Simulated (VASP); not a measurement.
A run of VASP 6.6.1:

Contents of INCAR:

```
SYSTEM = AgRh4
PREC = Accurate
ENCUT = 600
EDIFF = 1E-7
ISMEAR = 0
SIGMA = 0.1
LREAL = .False.
LASPH = .True.
NELM = 80
ALGO = Fast
ISIF = 3
LWAVE = .False.
LCHARG = .False.
GGA = PE
IBRION = 2
NSW = 100
EDIFFG = -0.01
```

Contents of KPOINTS:

```
regular mesh
0
Gamma
  10 10 10
  0 0 0
```

The input POSCAR:

```
AgRh4
1.0
   -2.8673500267      2.8673500267      2.8673500267
    2.8673500267     -2.8673500267      2.8673500267
    2.8673500267      2.8673500267     -2.8673500267
Ag Rh
1 4
Direct
    0.0000000000      0.0000000000      0.0000000000
    0.0000000000      0.0000000000      0.5000000000
    0.0000000000      0.5000000000      0.0000000000
    0.5000000000      0.0000000000      0.0000000000
    0.5000000000      0.5000000000      0.5000000000
```

Potentials or basis: VASP PAW PBE potentials, release 64 (Ag, Rh_pv).

Run with:

```console
$ cat potpaw_PBE.64/Ag/POTCAR potpaw_PBE.64/Rh_pv/POTCAR > POTCAR
$ mpirun -np 1 vasp_std > vasp.out
```

Hardware: 1 thread of Intel(R) Xeon(R) Platinum 8259CL CPU @ 2.50GHz (Skylake/Cascade Lake), with other jobs on the host.

**Question.** How long does it take, and how much memory?

**Answer.** Run time: 12 min on 1 thread of Intel(R) Xeon(R) Platinum 8259CL CPU @ 2.50GHz (Skylake/Cascade Lake), on a shared host, peak memory 0.38 GiB. Counts: scf iterations 38, k points 47, ion steps 3.
